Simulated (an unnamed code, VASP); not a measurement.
Two plane-wave programs on SnPb3O4

Contents of INCAR:

```
ALGO = Normal
EDIFF = 1E-7
EDIFFG = -0.01
ENCUT = 600
GGA = PE
IBRION = 2
ISIF = 3
ISMEAR = 0
KPAR = 2
LASPH = T
LCHARG = F
LREAL = F
LWAVE = F
NELM = 60
NSW = 100
PREC = Accurate
SIGMA = 0.02
```

The input KPOINTS:

```
k-points
0
Gamma
  6 6 6
```

Contents of POSCAR:

```
SnPb3O4
1.0
    5.6587009161      0.0000000000      0.0000000000
    0.0000000000      5.6587009161      0.0000000000
    0.0000000000      0.0000000000      5.3596510888
Sn Pb O
1 3 4
Direct
    0.5000000000      0.5000000000      0.2024992630
    0.0000000000      0.0000000000      0.2285413544
    0.0000000000      0.5000000000      0.7738985045
    0.5000000000      0.0000000000      0.7738985045
    0.7453064590      0.7453064590      0.0052905934
    0.2546935410      0.2546935410      0.0052905934
    0.7453064590      0.2546935410      0.0052905934
    0.2546935410      0.7453064590      0.0052905934
```

Input for the unnamed code:

```yaml
crystal:
  lattice:
    - [5.6587009161, 0.0, 0.0]
    - [0.0, 5.6587009161, 0.0]
    - [0.0, 0.0, 5.3596510888]
  atoms:
    - { symbol: Sn, position: [0.5, 0.5, 0.202499263] }
    - { symbol: Pb, position: [0.0, 0.0, 0.2285413544] }
    - { symbol: Pb, position: [0.0, 0.5, 0.7738985045] }
    - { symbol: Pb, position: [0.5, 0.0, 0.7738985045] }
    - { symbol: O, position: [0.745306459, 0.745306459, 0.0052905934] }
    - { symbol: O, position: [0.254693541, 0.254693541, 0.0052905934] }
    - { symbol: O, position: [0.745306459, 0.254693541, 0.0052905934] }
    - { symbol: O, position: [0.254693541, 0.745306459, 0.0052905934] }
basis:
  ecutwfc: 420
kpoints:
  mp_grid: { grid: [6, 6, 6] }
hamiltonian:
  xc: pbe
scf:
  occupations: { method: gaussian, width: 0.02 }
output:
  forces: true
  stress: true
  eigenvalues: true
relax:
  adjacent_minimum: "off"
  f_tol: 0.01
  max_steps: 80
  cell: { stress_tol: 0.05 }
```

Alike in both runs: task relaxation of cell and atoms; functional PBE; k mesh 6 × 6 × 6; occupations gaussian, width 0.02 eV; no spin polarisation.

```csv
,VASP,unnamed code
version,VASP 6.6.1,unnamed code
potentials or method,"VASP PAW PBE potentials, release 64 (Sn_d, Pb_d, O)","scalar-relativistic, plane waves, PAW"
plane-wave cutoff (eV),600,420
valence electrons in the cell,80,80
```

|  | VASP | unnamed code | unnamed code less VASP |
| --- | --- | --- | --- |
| gap on the k mesh at the Fermi level, each at its own relaxed structure (eV) | 1.24 | 1.32 | +0.081 |
| relaxed volume (Å³/atom) | 21.50 | 21.82 | +0.322 |
| relaxed length of the cell vector where the two differ most in proportion (Å) | 5.365 | 5.455 | +0.0896 |

Neither program's run includes spin-orbit coupling.

How long it took:

|  | unnamed code | VASP |
| --- | --- | --- |
| wall time | 220 s | not given |
| run on | 1 thread | 2 cores (one MPI rank each) |
| processor | Arm Neoverse V2 | Intel Xeon 6975P-C (Granite Rapids) |
| launch command | `dft run input.yaml --threads 1 --pin off --max-ram 2560MiB --backend cpu --events-out ev --progress --plain --runs-dir out` | `mpirun -np 2 vasp_std > vasp.out` |

Each time is that of a single run on a shared host, so it is rough. The unnamed code's time covers its whole relaxation, of 7 steps. The unnamed code was a development build.
